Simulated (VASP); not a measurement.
**Mg4S3: single point with PBEsol**

Crystal: Mg4S3.

```
Mg S
1.0
     0.00000    5.20330    5.20330
     5.20330    0.00000    5.20330
     2.60165    2.60165    0.00000
Mg S
4 3
Direct
  0.00000 0.00000 0.00000
  0.00000 0.50000 0.00000
  0.50000 0.00000 0.00000
  0.50000 0.50000 0.00000
  0.19238 0.67539 0.35178
  0.75000 0.25000 0.50000
  0.75000 0.75000 0.50000
```

* Program: VASP 6.6.1
* Task: single point
* Functional: PBEsol
* Potentials or basis: VASP PAW PBE potentials, release 64 (Mg, S)
* Cutoff: 520 eV
* k mesh: 3 × 3 × 3
* Occupations: gaussian, width 0.1 eV
* Spin: no spin polarisation

The pressure is 6.5 GPa. The largest force is 4.102 eV/Å and the band gap on the k mesh is 1.01 eV.

Forces in eV/Å, atoms in the order of the input:
```
Mg   0.752 -2.050  1.205
Mg   0.617  1.100 -2.204
Mg   0.405 -0.324 -0.274
Mg  -3.620  1.358  1.370
S    1.615  1.292  1.321
S    0.098 -0.137 -0.070
S    0.133 -1.238 -1.348
```

Stress tensor (GPa, compression positive):
```
 6.06 -3.87 -4.43
-3.87  6.75  0.11
-4.43  0.11  6.69
```

Levels at points of the mesh, in eV from the valence-band top:
```csv
k point,band 9,band 10,band 11,band 12,band 13,band 14,band 15,band 16,band 17,band 18
"(0.00, 0.00, 0.00)",-3.09,-2.53,-2.51,-2.26,-1.60,1.48,1.74,2.44,3.12,3.57
```

It took 93 s on 1 thread of AMD EPYC (Zen 3), with other jobs on the host, peak memory 0.25 GiB.

Caveat: the k points lie up to 0.57 Å⁻¹ apart; the PAW data sets were made with another functional, which shifts forces and pressure a little. A k mesh can miss the band edges.
